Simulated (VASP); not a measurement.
# Cr (P6_3/mmc) in VASP: a series of runs

The runs below take Cr through relaxation of cell and atoms, with RPBE.

All numbers are computed with VASP 6.6.1; they aren't measurements. Logs are shortened: lines on timing, memory, paths and dates and some standing lists are left out, and cuts for length are marked.

### 1 The cell of the first run

It takes space group P6_3/mmc (No. 194, hexagonal). The conventional cell has a = 2.569 Å, b = 2.569 Å, c = 4.196 Å, α = 90.00°, β = 90.00°, γ = 120.00°. Within 3.4 Å of Cr (site symmetry -6m2) lie 12 Cr at 2.57 Å.

### 2 Relaxation of cell and atoms, RPBE

INCAR reads:

```
SYSTEM = Cr
  PREC = Accurate
  ENCUT = 600
  EDIFF = 1E-6
  ISMEAR = -1
  SIGMA = 0.1
  LREAL = .FALSE.
  LASPH = .TRUE.
  NELM = 60
  ALGO = Normal
  ISIF = 3
  LWAVE = .FALSE.
  LCHARG = .FALSE.
  GGA = RP
  IBRION = 2
  NSW = 80
  EDIFFG = -0.01
```

KPOINTS reads:

```
Automatic mesh
0
G
  14 14 8
  0 0 0
```

POSCAR reads:

```
Cr
1.0
    2.5692592270      0.0000000000      0.0000000000
   -1.2846296135      2.2250437595      0.0000000000
    0.0000000000      0.0000000000      4.1956003177
Cr
2
Direct
    0.3333333333      0.6666666667      0.2500000000
    0.6666666667      0.3333333333      0.7500000000
```

Potentials or basis: VASP PAW PBE potentials, release 64 (Cr_pv).

The run is started by

```console
$ cat potpaw_PBE.64/Cr_pv/POTCAR > POTCAR
$ mpirun -np 1 vasp_std > vasp.out
```

OUTCAR:

```text
SYSTEM = Cr
   PREC = Accurate
   ENCUT = 600
   EDIFF = 1E-6
   ISMEAR = -1
   LREAL = .FALSE.
   LASPH = .TRUE.
   NELM = 60
   ISIF = 3
   GGA = RP
   IBRION = 2
   NSW = 80
   EDIFFG = -0.01

 ion  position               nearest neighbor table
   1  0.333  0.667  0.250-   2 2.57   2 2.57   2 2.57   2 2.57   2 2.57   2 2.57
   2  0.667  0.333  0.750-   1 2.57   1 2.57   1 2.57   1 2.57   1 2.57   1 2.57

  LATTYP: Found a hexagonal cell.
 ALAT       =     2.5692592270
 C/A-ratio  =     1.6330000000

  Lattice vectors:

 A1 = (   2.5692592270,   0.0000000000,   0.0000000000)
 A2 = (  -1.2846296135,   2.2250437595,   0.0000000000)
 A3 = (   0.0000000000,   0.0000000000,   4.1956003177)

Analysis of symmetry for initial positions (statically):
=====================================================================
 Subroutine PRICEL returns:
 Original cell was already a primitive cell.

 Routine SETGRP: Setting up the symmetry group for a
 hexagonal supercell.

 Subroutine GETGRP returns: Found 24 space group operations
 (whereof 12 operations were pure point group operations)
 out of a pool of 24 trial point group operations.

The static configuration has the point symmetry D_3d.
 The point group associated with its full space group is D_6h.

Analysis of symmetry for dynamics (positions and initial velocities):
=====================================================================
 Subroutine PRICEL returns:
 Original cell was already a primitive cell.

 Routine SETGRP: Setting up the symmetry group for a
 hexagonal supercell.

 Subroutine GETGRP returns: Found 24 space group operations
 (whereof 12 operations were pure point group operations)
 out of a pool of 24 trial point group operations.

The dynamic configuration has the point symmetry D_3d.
 The point group associated with its full space group is D_6h.

 Subroutine INISYM returns: Found 24 space group operations
 (whereof 12 operations are pure point group operations),
 and found     1 'primitive' translations

----------------------------------------------------------------------------------------

                                     Primitive cell

  volume of cell :      23.9850

  direct lattice vectors                    reciprocal lattice vectors
     2.569259227  0.000000000  0.000000000     0.389217246  0.224714682  0.000000000
    -1.284629613  2.225043760  0.000000000     0.000000000  0.449429363  0.000000000
     0.000000000  0.000000000  4.195600318     0.000000000  0.000000000  0.238344915

  length of vectors
     2.569259227  2.569259227  4.195600318     0.449429363  0.449429363  0.238344915

  position of ions in fractional coordinates (direct lattice)
     0.333333333  0.666666667  0.250000000
     0.666666667  0.333333333  0.750000000

  ion indices of the primitive-cell ions
   primitive index   ion index
                 1           1
                 2           2

----------------------------------------------------------------------------------------

 KPOINTS: Automatic mesh

Automatic generation of k-mesh.
 Grid dimensions read from file:
 generate k-points for:   14   14    8

 Generating k-lattice:

  Cartesian coordinates                     Fractional coordinates (reciprocal lattice)
     0.027801232  0.016051049  0.000000000     0.071428571  0.000000000  0.000000000
     0.000000000  0.032102097  0.000000000     0.000000000  0.071428571  0.000000000
     0.000000000  0.000000000  0.029793114     0.000000000  0.000000000  0.125000000

  Length of vectors
     0.032102097  0.032102097  0.029793114

  Shift w.r.t. Gamma in fractional coordinates (k-lattice)
     0.000000000  0.000000000  0.000000000

 Subroutine IBZKPT returns following result:
 ===========================================

 Found    120 irreducible k-points:

 Following reciprocal coordinates:
            Coordinates               Weight
  0.000000  0.000000  0.000000      1.000000
  0.071429  0.000000  0.000000      6.000000
  0.142857  0.000000  0.000000      6.000000
  0.214286  0.000000  0.000000      6.000000
  0.285714  0.000000  0.000000      6.000000
  0.357143  0.000000  0.000000      6.000000
[... 16 lines left out ...]
  0.285714  0.285714  0.000000      6.000000
  0.357143  0.285714  0.000000      6.000000
 [... further k-points ...]
   k-points           NKPTS =    120   k-points in BZ     NKDIM =    120   number of bands    NBANDS=     16
   number of dos      NEDOS =    301   number of ions     NIONS =      2
   total plane-waves  NPLWV =  20736
   dimension x,y,z NGX =    24 NGY =   24 NGZ =   36
   dimension x,y,z NGXF=    48 NGYF=   48 NGZF=   72
   ions per type =               2
   NGX,Y,Z   is equivalent  to a cutoff of  15.53, 15.53, 14.26 a.u.
   NGXF,Y,Z  is equivalent  to a cutoff of  31.06, 31.06, 28.53 a.u.
 SYSTEM =  Cr
   PREC   = accura    normal or accurate (medium, high low for compatibility)
   ISTART =      0    job   : 0-new  1-cont  2-samecut
   ICHARG =      2    charge: 1-file 2-atom 10-const
   ISPIN  =      1    spin polarized calculation?
   LNONCOLLINEAR =      F non collinear calculations
   LSORBIT =      F    spin-orbit coupling
   LASPH  =      T    aspherical Exc in radial PAW
   ENCUT  =  600.0 eV  44.10 Ry    6.64 a.u.   5.13  5.13  8.38*2*pi/ulx,y,z
   NELM   =     60;   NELMIN=  2; NELMDL= -5     # of ELM steps
   EDIFF  = 0.1E-05   stopping-criterion for ELM
   LREAL  =      F    real-space projection
   EDIFFG = -.1E-01   stopping-criterion for IOM
   NSW    =     80    number of steps for IOM
   IBRION =      2    ionic relax: 0-MD 1-quasi-New 2-CG
   NFREE  =      1    steps in history (QN), initial steepest desc. (CG)
   ISIF   =      3    stress and relaxation
   ISYM   =      2    0-nonsym 1-usesym 2-fastsym
   POTIM  = 0.5000    time-step for ionic-motion
   TEBEG  =    0.0;   TEEND  =   0.0 temperature during run
   PSTRESS=    0.0 pullay stress
   NELECT =      24.0000    total number of electrons
   NUPDOWN=      -1.0000    fix difference up-down
   EMIN   =  10.00;   EMAX   =-10.00  energy-range for DOS
   EFERMI =   0.00;   METHOD = LEGACY
   ISMEAR =    -1;   SIGMA  =   0.10  broadening in eV -4-tet -1-fermi 0-gaus
   EFERMI_NEDOS =   21; number of points for ismear=-14 and -15
   IALGO  =     38    algorithm
   IMIX   =      4    mixing-type and parameters
     AMIX     =   0.40;   BMIX     =  1.00
     AMIX_MAG =   1.60;   BMIX_MAG =  1.00
  volume/ion in A,a.u.               =      11.99        80.93
  Fermi-wavevector in a.u.,A,eV,Ry     =   1.637439  3.094310 36.480015  2.681205
  Thomas-Fermi vector in A             =   2.728578
   LORBIT       =      0    0 simple, 1 ext, 2 COOP (PROOUT), +10 PAW based schemes
   GGA     = RP    functional components
   LHFCALC =     F    Hartree Fock is set to
   AEXX    =    0.0000 exact exchange contribution
   IVDW    =     0    specifies the selected vdW correction
   LEPSILON=     F    determine dielectric tensor
   LRPA    =     F    only Hartree local field effects (RPA)
 conjugate gradient relaxation of ions
 non-spin polarized calculation
  energy-cutoff  :      600.00
  volume of cell :       23.99
 maximum number of plane-waves:       818
 NGX is ok and might be reduce to    24
   NGX = 11   NGY = 11   NGZ = 17

--------------------------------------- Ionic step        1  -------------------------------------------

 number of electron      24.0000000 magnetization

 Free energy of the ion-electron system (eV)
  ---------------------------------------------------
  ext. energy  EPLUGINS =         0.00000000
  ---------------------------------------------------
  free energy    TOTEN  =       -17.15239037 eV

  energy without entropy =      -17.01137336  energy(sigma->0) =      -17.08188187

------------------------ aborting loop because EDIFF is reached ----------------------------------------

  FORCE on cell =-STRESS in cart. coord.  units (eV):
  Direction    XX          YY          ZZ          XY          YZ          ZX
  --------------------------------------------------------------------------------------
  -------------------------------------------------------------------------------------
  Total       -0.1512229     -0.1512229      1.6737816      0.0000000     -0.0000000     -0.0000000
  in kB      -10.1015360    -10.1015360    111.8069465      0.0000000     -0.0000000     -0.0000000
  external PRESSURE =      30.5346248 kB  Pullay stress =       0.0000000 kB
[... 89 lines left out ...]
  FREE ENERGIE OF THE ION-ELECTRON SYSTEM (eV)
  ---------------------------------------------------
  free  energy   TOTEN  =       -17.2052970645 eV

  energy  without entropy=      -17.0820541032  energy(sigma->0) =      -17.14367558

 E-fermi :   9.9755     XC(G=0): -13.1282

 val. band max:        9.9754358889   @ k =   0.2857   0.1429   0.1250
 cond. band min:       9.9841577138   @ k =   0.2143   0.2143   0.2500
 fundamental gap:      0.0087218249
 Fermi energy:         9.9755224928

 k-point     1 :       0.0000    0.0000    0.0000
  band No.  band energies     occupation
      1     -33.3253      2.00000
      2     -32.7591      2.00000
      3     -32.5877      2.00000
      4     -32.5877      2.00000
      5     -32.5342      2.00000
      6     -32.5342      2.00000
[... 8 lines left out ...]
     15      11.0214      0.00006
     16      11.0214      0.00006
[... 420 lines left out ...]
  band No.  band energies     occupation
      1     -33.1763      2.00000
      2     -33.1051      2.00000
      3     -33.0492      2.00000
      4     -32.9706      2.00000
      5     -32.9376      2.00000
      6     -32.8930      2.00000
[... 8 lines left out ...]
     15      11.4944      0.00000
     16      11.7818      0.00000

 [... further k-points ...]

[... ionic steps 4 to 8 ...]

--------------------------------------- Ionic step        9  -------------------------------------------

 number of electron      24.0000016 magnetization

------------------------ aborting loop because EDIFF is reached ----------------------------------------

  FORCE on cell =-STRESS in cart. coord.  units (eV):
  Direction    XX          YY          ZZ          XY          YZ          ZX
  --------------------------------------------------------------------------------------
  -------------------------------------------------------------------------------------
  Total       -0.0335462     -0.0335462      0.0162317      0.0000000     -0.0000000      0.0000000
  in kB       -2.2072773     -2.2072773      1.0680168      0.0000000     -0.0000000      0.0000000
  external PRESSURE =      -1.1155126 kB  Pullay stress =       0.0000000 kB
[... 57 lines left out ...]
  energy  without entropy=      -17.1257004093  energy(sigma->0) =      -17.17956376

--------------------------------------- Ionic step       11  -------------------------------------------

 number of electron      24.0000015 magnetization

 Free energy of the ion-electron system (eV)
  ---------------------------------------------------
  ext. energy  EPLUGINS =         0.00000000
  ---------------------------------------------------
  free energy    TOTEN  =       -17.23343108 eV

  energy without entropy =      -17.12611353  energy(sigma->0) =      -17.17977230

 E-fermi :  10.2156     XC(G=0): -13.2342

 val. band max:       10.2150873942   @ k =   0.2143   0.2143   0.2500
 cond. band min:      10.2364112080   @ k =   0.0714   0.0714   0.1250
 fundamental gap:      0.0213238138
 Fermi energy:        10.2156459991

 k-point     1 :       0.0000    0.0000    0.0000
  band No.  band energies     occupation
      1     -33.0919      2.00000
      2     -32.4775      2.00000
      3     -32.3234      2.00000
      4     -32.3233      2.00000
      5     -32.2643      2.00000
      6     -32.2643      2.00000
[... 8 lines left out ...]
     15      11.2626      0.00006
     16      11.2626      0.00006
[... 420 lines left out ...]
  band No.  band energies     occupation
      1     -32.9365      2.00000
      2     -32.8582      2.00000
      3     -32.8027      2.00000
      4     -32.7161      2.00000
      5     -32.6765      2.00000
      6     -32.6281      2.00000
[... 8 lines left out ...]
     15      11.8147      0.00000
     16      12.0883      0.00000

 [... further k-points ...]

------------------------ aborting loop because EDIFF is reached ----------------------------------------

  FORCE on cell =-STRESS in cart. coord.  units (eV):
  Direction    XX          YY          ZZ          XY          YZ          ZX
  --------------------------------------------------------------------------------------
  -------------------------------------------------------------------------------------
  Total        0.0064203      0.0064203     -0.0162943     -0.0000000      0.0000000      0.0000000
  in kB        0.4226850      0.4226850     -1.0727406     -0.0000000      0.0000000      0.0000000
  external PRESSURE =      -0.0757902 kB  Pullay stress =       0.0000000 kB
[... 17 lines left out ...]
  FREE ENERGIE OF THE ION-ELECTRON SYSTEM (eV)
  ---------------------------------------------------
  free  energy   TOTEN  =       -17.2334310832 eV

  energy  without entropy=      -17.1261135253  energy(sigma->0) =      -17.17977230

 reached required accuracy - stopping structural energy minimisation
```

It took 3.9 min on 1 thread of Intel Xeon Platinum 8375C at 2.90GHz (Ice Lake), shared host; peak memory 0.19 GiB.

What came out:

- Free energy: -17.2334 eV
- Relaxed volume: 12.17 Å³/atom
- Relaxed cell: a = 2.505 Å, b = 2.505 Å, c = 4.480 Å, α = 90.00°, β = 90.00°, γ = 120.00°
- Space group after relaxing (to 0.05 Å): P6_3/mmc (No. 194)
- Energy gained by relaxing: 40.5 meV/atom
- Ionic steps: 11
- Pressure after relaxing: 0.0 GPa
- Band gap on the k mesh: zero (band 12 reaches 11.15 eV, above the bottom of band 13 at 9.90 eV)

Stress tensor (GPa, compression positive):
```
 0.04  0.00  0.00
 0.00  0.04  0.00
 0.00  0.00 -0.11
```

The path:
```csv
step,energy change (eV),largest force (eV/Å),pressure (GPa),volume (Å³)
1,0.0000,0.0000,3.05,23.99
2,-0.0481,0.0000,-4.06,24.77
3,-0.0529,0.0000,-6.52,25.09
4,-0.0735,0.0000,-4.52,24.86
5,-0.0750,0.0000,-3.84,24.79
6,-0.0806,0.0000,-1.18,24.46
7,-0.0810,0.0000,0.22,24.31
8,-0.0810,0.0000,-0.04,24.34
9,-0.0810,0.0000,-0.11,24.35
10,-0.0810,0.0000,-0.09,24.35
11,-0.0810,0.0000,-0.01,24.34
```

Final structure:
```xyz
2
Lattice="2.5046 0.0000 0.0000 -1.2523 2.1691 0.0000 0.0000 0.0000 4.4796" Properties=species:S:1:pos:R:3 pbc="T T T"
Cr    0.0000    1.4460    1.1199
Cr    1.2523    0.7230    3.3597
```

Caveat: the PAW data sets were made with another functional, which shifts forces and pressure a little; the run has no spin polarisation. Spin polarisation is off, so any magnetic state and its effect on volume and gap are missing.

### 3 Relaxation of cell and atoms, RPBE, collinear spin, antiferromagnetic start

INCAR reads:

```
SYSTEM = Cr
ALGO = Normal
EDIFF = 1E-6
EDIFFG = -0.01
ENCUT = 600
GGA = RP
IBRION = 2
ISIF = 3
ISMEAR = -1
ISPIN = 2
LASPH = .TRUE.
LCHARG = .FALSE.
LMAXMIX = 4
LORBIT = 11
LREAL = .FALSE.
LWAVE = .FALSE.
MAGMOM = 1.5 -1.5
NELM = 150
NSW = 80
PREC = Accurate
SIGMA = 0.05
```

KPOINTS reads:

```
k-points
0
G
  14 14 8
  0 0 0
```

POSCAR is that of step 2.

Potentials or basis: VASP PAW PBE potentials, release 64 (Cr_pv).

The run is started by

```console
$ cat potpaw_PBE.64/Cr_pv/POTCAR > POTCAR
$ mpirun -np 1 vasp_std > vasp.out
```

Wall time 6.2 min (1 thread of Intel Xeon 6975P-C, shared host); peak memory 0.24 GiB.

Results (log left out):

```
Free energy                                           : -17.1934 eV
Relaxed volume                                        : 12.16 Å³/atom
Relaxed cell                                          : a = 2.501 Å, b = 2.501 Å, c = 4.488 Å, α = 90.00°, β = 90.00°, γ = 120.00°
Space group after relaxing (to 0.05 Å)                : P6_3/mmc (No. 194)
Energy gained by relaxing                             : 47.8 meV/atom
Ionic steps                                           : 9
Pressure after relaxing                               : -0.1 GPa
Band gap on the k mesh                                : zero (filled and empty bands overlap)
Net moment                                            : 0.00 μB per cell
Valence electrons inside the program's atomic spheres : Cr 10.99
```

Stress tensor (GPa, compression positive):
```
-0.11  0.00  0.00
 0.00 -0.11  0.00
 0.00  0.00  0.03
```

Step by step:
```tsv
step	energy change (eV)	largest force (eV/Å)	pressure (GPa)	volume (Å³)
1	0.0000	0.0000	2.59	23.99
2	-0.0618	0.0000	-3.38	24.65
3	-0.0747	0.0000	-6.28	25.02
4	-0.0913	0.0000	-1.69	24.53
5	-0.0921	0.0000	-2.43	24.62
6	-0.0955	0.0000	-0.52	24.37
7	-0.0956	0.0000	-0.20	24.33
8	-0.0956	0.0000	0.01	24.32
9	-0.0956	0.0000	-0.06	24.32
```

Final structure:
```
Cr
1.0
     2.50141    0.00000    0.00000
    -1.25071    2.16629    0.00000
     0.00000    0.00000    4.48762
Cr
2
Direct
  0.33333 0.66667 0.25000
  0.66667 0.33333 0.75000
```

Levels at points of the mesh, in eV from the Fermi level:
Spin up:
```
           k point  band 8  band 9  band 10  band 11  band 12  band 13  band 14  band 15  band 16
(0.00, 0.00, 0.00)   -4.00   -1.20    -0.34    -0.34    -0.33    -0.02    -0.02     1.06     1.06
(0.50, 0.00, 0.00)   -3.39   -3.29    -0.91    -0.61    -0.30    -0.11     2.22     2.73     2.85
(0.00, 0.00, 0.50)   -5.60   -1.59    -1.59    -0.31    -0.31    -0.31    -0.31     1.74     1.74
(0.50, 0.00, 0.50)   -3.81   -2.40    -2.40     0.93     0.93     1.22     1.22     2.80     2.80
```
Spin down:
```
           k point  band 8  band 9  band 10  band 11  band 12  band 13  band 14  band 15  band 16
(0.00, 0.00, 0.00)   -4.00   -1.20    -0.34    -0.34    -0.33    -0.02    -0.02     1.06     1.06
(0.50, 0.00, 0.00)   -3.39   -3.29    -0.91    -0.61    -0.30    -0.11     2.22     2.73     2.85
(0.00, 0.00, 0.50)   -5.60   -1.59    -1.59    -0.31    -0.31    -0.31    -0.31     1.74     1.74
(0.50, 0.00, 0.50)   -3.81   -2.40    -2.40     0.93     0.93     1.22     1.22     2.80     2.80
```

Caveat: the starting moments collapsed, and a magnetic state may lie lower; the PAW data sets were made with another functional, which shifts forces and pressure a little.
